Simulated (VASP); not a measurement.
# AlN (Cmcm) in VASP: single point with HSE06

Aim: the single point of AlN with HSE06.

Everything below comes from runs of VASP 6.6.1. Logs are shortened: lines on timing, memory, paths and dates and some standing lists are left out, and cuts for length are marked.

### 1 The cell of the first run

Symmetry: Cmcm, No. 63, orthorhombic system. The conventional cell has a = 2.988 Å, b = 4.907 Å, c = 4.841 Å, α = 90.00°, β = 90.00°, γ = 90.00°. Within 2.7 Å of Al (site symmetry 2/m) lie 6 N at 2.02 to 2.10 Å and 2 Al at 2.42 Å. Within 2.7 Å of N (site symmetry m2m) lie 6 Al at 2.02 to 2.10 Å.

### 2 Single point, HSE06 (uniaxial x strain +5.5%)

File POSCAR:

```
AlN
1.0
    2.9880934651      0.0000000000      0.0000000000
   -1.4940467325      2.4533227623      0.0000000000
    0.0000000000      0.0000000000      4.8410108402
Al N
2 2
Direct
    0.0000000000      0.0000000000      0.0000000000
    0.0000000000      0.0000000000      0.5000000000
    0.3287097085      0.6574194170      0.2500000000
    0.6712902915      0.3425805830      0.7500000000
```

File INCAR.step1:

```
PREC = Accurate ; ENCUT = 520
EDIFF = 1E-5 ; ISMEAR = 0
SIGMA = 0.01 ; LREAL = F
LASPH = T ; NELM = 100
ALGO = Normal ; ISIF = 2
LWAVE = T ; LCHARG = F
GGA = PE ; NBANDS = 16
KPAR = 4
```

File INCAR.step2:

```
PREC = Accurate ; ENCUT = 520
EDIFF = 1E-7 ; ISMEAR = 0
SIGMA = 0.01 ; LREAL = F
LASPH = T ; NELM = 100
ALGO = Normal ; ISIF = 2
LWAVE = F ; LCHARG = F
GGA = PE ; LHFCALC = T
HFSCREEN = 0.2079 ; PRECFOCK = Normal
ISTART = 1 ; NBANDS = 16
KPAR = 4
```

File KPOINTS:

```
Automatic mesh
0
Gamma
  9 9 4
```

Potentials or basis: VASP PAW PBE potentials, release 64 (Al, N).

Command:

```sh
cat potpaw_PBE.64/Al/POTCAR potpaw_PBE.64/N/POTCAR > POTCAR
cp INCAR.step1 INCAR
mpirun -np 4 vasp_std > vasp.out
cp INCAR.step2 INCAR
mpirun -np 4 vasp_std > vasp.out
```

OUTCAR:

```text
PREC = Accurate
   ENCUT = 520
   EDIFF = 1E-7
   ISMEAR = 0
   LREAL = F
   LASPH = T
   NELM = 100
   ISIF = 2
   GGA = PE
   LHFCALC = T
   HFSCREEN = 0.2079
   PRECFOCK = Normal
   ISTART = 1

 ion  position               nearest neighbor table
   1  0.000  0.000  0.000-   3 2.02   4 2.02   4 2.10   3 2.10   4 2.10   3 2.10   2 2.42   2 2.42

   2  0.000  0.000  0.500-   3 2.02   4 2.02   4 2.10   3 2.10   4 2.10   3 2.10   1 2.42   1 2.42

   3  0.329  0.657  0.250-   1 2.02   2 2.02   1 2.10   2 2.10   1 2.10   2 2.10
   4  0.671  0.343  0.750-   1 2.02   2 2.02   1 2.10   2 2.10   1 2.10   2 2.10

  Warning from LATTYP: Monoclinic adjustment (A1->A3, A2->A1, A3->A2)!
  LATTYP: Found a base centered orthorhombic cell.
 ALAT       =     2.9880934651
 B/A-ratio  =     1.6420656120
 C/A-ratio  =     1.6201002066

  Lattice vectors:

 A1 = (   1.4940467325,  -2.4533227623,   0.0000000000)
 A2 = (   1.4940467326,   2.4533227623,   0.0000000000)
 A3 = (   0.0000000000,   0.0000000000,   4.8410108402)

Analysis of symmetry for initial positions (statically):
=====================================================================
 Subroutine PRICEL returns:
 Original cell was already a primitive cell.

 Routine SETGRP: Setting up the symmetry group for a
 base centered orthorhombic supercell.

 Subroutine GETGRP returns: Found  8 space group operations
 (whereof  4 operations were pure point group operations)
 out of a pool of  8 trial point group operations.

The static configuration has the point symmetry C_2h.
 The point group associated with its full space group is D_2h.

Analysis of symmetry for dynamics (positions and initial velocities):
=====================================================================
 Subroutine PRICEL returns:
 Original cell was already a primitive cell.

 Routine SETGRP: Setting up the symmetry group for a
 base centered orthorhombic supercell.

 Subroutine GETGRP returns: Found  8 space group operations
 (whereof  4 operations were pure point group operations)
 out of a pool of  8 trial point group operations.

The dynamic configuration has the point symmetry C_2h.
 The point group associated with its full space group is D_2h.

 Subroutine INISYM returns: Found  8 space group operations
 (whereof  4 operations are pure point group operations),
 and found     1 'primitive' translations

----------------------------------------------------------------------------------------

                                     Primitive cell

  volume of cell :      35.4883

  direct lattice vectors                    reciprocal lattice vectors
     2.988093465  0.000000000  0.000000000     0.334661553  0.203805226  0.000000000
    -1.494046732  2.453322762  0.000000000     0.000000000  0.407610452  0.000000000
     0.000000000  0.000000000  4.841010840     0.000000000  0.000000000  0.206568428

  length of vectors
     2.988093465  2.872449863  4.841010840     0.391835329  0.407610452  0.206568428

  position of ions in fractional coordinates (direct lattice)
     0.000000000  0.000000000  0.000000000
     0.000000000  0.000000000  0.500000000
     0.328709708  0.657419417  0.250000000
     0.671290291  0.342580583  0.750000000

  ion indices of the primitive-cell ions
   primitive index   ion index
                 1           1
                 2           2
                 3           3
                 4           4

----------------------------------------------------------------------------------------

 KPOINTS: Automatic mesh

Automatic generation of k-mesh.
 Grid dimensions read from file:
 generate k-points for:    9    9    4

 Generating k-lattice:

  Cartesian coordinates                     Fractional coordinates (reciprocal lattice)
     0.037184617  0.022645025  0.000000000     0.111111111  0.000000000  0.000000000
     0.000000000  0.045290050  0.000000000     0.000000000  0.111111111  0.000000000
     0.000000000  0.000000000  0.051642107     0.000000000  0.000000000  0.250000000

  Length of vectors
     0.043537259  0.045290050  0.051642107

  Shift w.r.t. Gamma in fractional coordinates (k-lattice)
     0.000000000  0.000000000  0.000000000

 Subroutine IBZKPT returns following result:
 ===========================================

 Found     75 irreducible k-points:

 Following reciprocal coordinates:
            Coordinates               Weight
  0.000000  0.000000  0.000000      1.000000
  0.111111  0.000000  0.000000      4.000000
  0.222222  0.000000  0.000000      4.000000
  0.333333  0.000000  0.000000      4.000000
  0.444444  0.000000  0.000000      4.000000
  0.000000  0.111111  0.000000      2.000000
[... 16 lines left out ...]
  0.333333  0.333333  0.000000      2.000000
  0.000000  0.444444  0.000000      2.000000
 [... further k-points ...]
   k-points           NKPTS =     75   k-points in BZ     NKDIM =    324   number of bands    NBANDS=     16
   number of dos      NEDOS =    301   number of ions     NIONS =      4
   total plane-waves  NPLWV =  20736
   dimension x,y,z NGX =    24 NGY =   24 NGZ =   36
   dimension x,y,z NGXF=    48 NGYF=   48 NGZF=   72
   ions per type =               2   2
   NGX,Y,Z   is equivalent  to a cutoff of  13.35, 13.89, 12.36 a.u.
   NGXF,Y,Z  is equivalent  to a cutoff of  26.71, 27.78, 24.73 a.u.
 SYSTEM =  unknown system
   PREC   = accura    normal or accurate (medium, high low for compatibility)
   ISTART =      1    job   : 0-new  1-cont  2-samecut
   ICHARG =      0    charge: 1-file 2-atom 10-const
   ISPIN  =      1    spin polarized calculation?
   LNONCOLLINEAR =      F non collinear calculations
   LSORBIT =      F    spin-orbit coupling
   LASPH  =      T    aspherical Exc in radial PAW
   ENCUT  =  520.0 eV  38.22 Ry    6.18 a.u.   5.56  5.34  9.00*2*pi/ulx,y,z
   NELM   =    100;   NELMIN=  2; NELMDL=  0     # of ELM steps
   EDIFF  = 0.1E-06   stopping-criterion for ELM
   LREAL  =      F    real-space projection
   EDIFFG = 0.1E-05   stopping-criterion for IOM
   NSW    =      0    number of steps for IOM
   IBRION =     -1    ionic relax: 0-MD 1-quasi-New 2-CG
   NFREE  =      0    steps in history (QN), initial steepest desc. (CG)
   ISIF   =      2    stress and relaxation
   ISYM   =      3    0-nonsym 1-usesym 2-fastsym
   POTIM  = 0.5000    time-step for ionic-motion
   TEBEG  =    0.0;   TEEND  =   0.0 temperature during run
   PSTRESS=    0.0 pullay stress
   NELECT =      16.0000    total number of electrons
   NUPDOWN=      -1.0000    fix difference up-down
   EMIN   =  10.00;   EMAX   =-10.00  energy-range for DOS
   EFERMI =   0.00;   METHOD = LEGACY
   ISMEAR =     0;   SIGMA  =   0.01  broadening in eV -4-tet -1-fermi 0-gaus
   EFERMI_NEDOS =   21; number of points for ismear=-14 and -15
   IALGO  =     38    algorithm
   IMIX   =      1    mixing-type and parameters
     AMIX     =   0.40;   BMIX     =  1.00
     AMIX_MAG =   1.60;   BMIX_MAG =  1.00
  volume/ion in A,a.u.               =       8.87        59.87
  Fermi-wavevector in a.u.,A,eV,Ry     =   1.255316  2.372204 21.440321  1.575819
  Thomas-Fermi vector in A             =   2.389079
   LORBIT       =      0    0 simple, 1 ext, 2 COOP (PROOUT), +10 PAW based schemes
   GGA     = PE    functional components
   LHFCALC =     T    Hartree Fock is set to
   PRECFOCK=normal    Normal, Fast or Accurate (Low or Medium for compatibility)
   ENCUT4O =  -1.0   cutoff for four orbital integrals eV
   NKREDX  =     1    reduce k-point grid by
   NKREDY  =     1    reduce k-point grid by
   NKREDZ  =     1    reduce k-point grid by
   AEXX    =    0.2500 exact exchange contribution
   HFSCREEN=    0.2079 screening length (either q_TF or 0.3 A-1)
   HFSCREENC=   0.2079 screening length for correlation (either q_TF or 0.3 A-1)
   ENCUTFOCK=  -1.0 apply spherical cutoff to Coloumb kernel
   IVDW    =     0    specifies the selected vdW correction
   LEPSILON=     F    determine dielectric tensor
   LRPA    =     F    only Hartree local field effects (RPA)
 non-spin polarized calculation
 Gauss-broadening in eV      SIGMA  =   0.01
  energy-cutoff  :      520.00
  volume of cell :       35.49
 maximum number of plane-waves:       972
 NGX is ok and might be reduce to    24

 number of electron      16.0000000 magnetization

 Free energy of the ion-electron system (eV)
  ---------------------------------------------------
  ext. energy  EPLUGINS =         0.00000000
  ---------------------------------------------------
  free energy    TOTEN  =       -33.38766065 eV

  energy without entropy =      -33.38766065  energy(sigma->0) =      -33.38766065

 E-fermi :   8.2997     XC(G=0):  -9.7785

 val. band max:        8.1760428998   @ k =   0.0000   0.0000   0.0000
 cond. band min:      14.0943589384   @ k =   0.0000   0.0000   0.0000
 fundamental gap:      5.9183160386
 Fermi energy:         8.2997077426

 k-point     1 :       0.0000    0.0000    0.0000
  band No.  band energies     occupation
      1     -10.4130      2.00000
      2      -7.3830      2.00000
      3      -0.4528      2.00000
      4       7.0935      2.00000
      5       7.4106      2.00000
      6       7.9776      2.00000
[... 8 lines left out ...]
     15      22.4910      0.00000
     16      23.3455      0.00000

 k-point     2 :       0.1111    0.0000    0.0000
  band No.  band energies     occupation
      1     -10.1909      2.00000
      2      -7.2441      2.00000
      3      -0.2028      2.00000
      4       6.0295      2.00000
      5       7.0574      2.00000
      6       7.1185      2.00000
[... 8 lines left out ...]
     15      22.4373      0.00000
     16      22.9583      0.00000

 k-point     3 :       0.2222    0.0000    0.0000
  band No.  band energies     occupation
      1      -9.5480      2.00000
      2      -6.8807      2.00000
      3       0.5247      2.00000
      4       3.7911      2.00000
      5       5.1519      2.00000
      6       6.5104      2.00000
[... 8 lines left out ...]
     15      22.1516      0.00000
     16      23.5681      0.00000
[... 362 lines left out ...]
 k-point    23 :       0.3333    0.3333    0.0000
  band No.  band energies     occupation
      1      -6.4795      2.00000
      2      -6.4725      2.00000
      3       0.5821      2.00000
      4       3.2084      2.00000
      5       3.3025      2.00000
      6       3.4325      2.00000
[... 8 lines left out ...]
     15      21.4636      0.00000
     16      25.2380      0.00000

 k-point    24 :       0.0000    0.4444    0.0000
  band No.  band energies     occupation
      1      -7.3406      2.00000
      2      -6.1300      2.00000
      3       0.4027      2.00000
      4       2.2402      2.00000
      5       2.9978      2.00000
      6       5.0247      2.00000
[... 8 lines left out ...]
     15      22.4149      0.00000
     16      25.6194      0.00000

 [... further k-points ...]

------------------------ aborting loop because EDIFF is reached ----------------------------------------

  FORCE on cell =-STRESS in cart. coord.  units (eV):
  Direction    XX          YY          ZZ          XY          YZ          ZX
  --------------------------------------------------------------------------------------
  -------------------------------------------------------------------------------------
  Total       -6.3891352     -2.1876637      0.1458356     -0.0000000     -0.0000000      0.0000000
  in kB     -288.4481375    -98.7657160      6.5839924     -0.0000000     -0.0000000      0.0000000
  external PRESSURE =    -126.8766204 kB  Pullay stress =       0.0000000 kB

 VOLUME and BASIS-vectors are now :
 -----------------------------------------------------------------------------
  energy-cutoff  :      520.00
  volume of cell :       35.49
      direct lattice vectors                 reciprocal lattice vectors
     2.988093465  0.000000000  0.000000000     0.334661553  0.203805226  0.000000000
    -1.494046732  2.453322762  0.000000000     0.000000000  0.407610452  0.000000000
     0.000000000  0.000000000  4.841010840     0.000000000  0.000000000  0.206568428

 POSITION                                       TOTAL-FORCE (eV/Angst)
 -----------------------------------------------------------------------------------
      0.00000      0.00000      0.00000         0.000000      0.000000      0.000000
      0.00000      0.00000      2.42051         0.000000      0.000000      0.000000
      0.00000      1.61286      1.21025         0.000000      0.005216      0.000000
      1.49405      0.84046      3.63076        -0.000000     -0.005216      0.000000
 -----------------------------------------------------------------------------------
    total drift:                               -0.000191      0.000099      0.000218

  FREE ENERGIE OF THE ION-ELECTRON SYSTEM (eV)
  ---------------------------------------------------
  free  energy   TOTEN  =       -33.3876606545 eV

  energy  without entropy=      -33.3876606545  energy(sigma->0) =      -33.38766065
```

Run time: 70 min. Hardware: 4 MPI ranks of Intel Xeon Platinum 8259CL at 2.50GHz (Skylake/Cascade Lake), shared host; peak memory 0.3 GiB.

Results:

```yaml
Free_energy: -33.3877 eV
Pressure: -12.7 GPa
Largest_force: 0.005 eV/Å
Band_gap_on_the_k_mesh: 5.92 eV
```

Forces in eV/Å, atoms in the order of the input:
```
Al   0.000  0.000  0.000
Al   0.000  0.000  0.000
N    0.000  0.005  0.000
N    0.000 -0.005  0.000
```

Caveat: the cell differs from its parent crystal (uniaxial x strain +5.5%); the stress differs along the axes, from -29 to 1 GPa; the PAW data sets were made with another functional, which shifts forces and pressure a little.
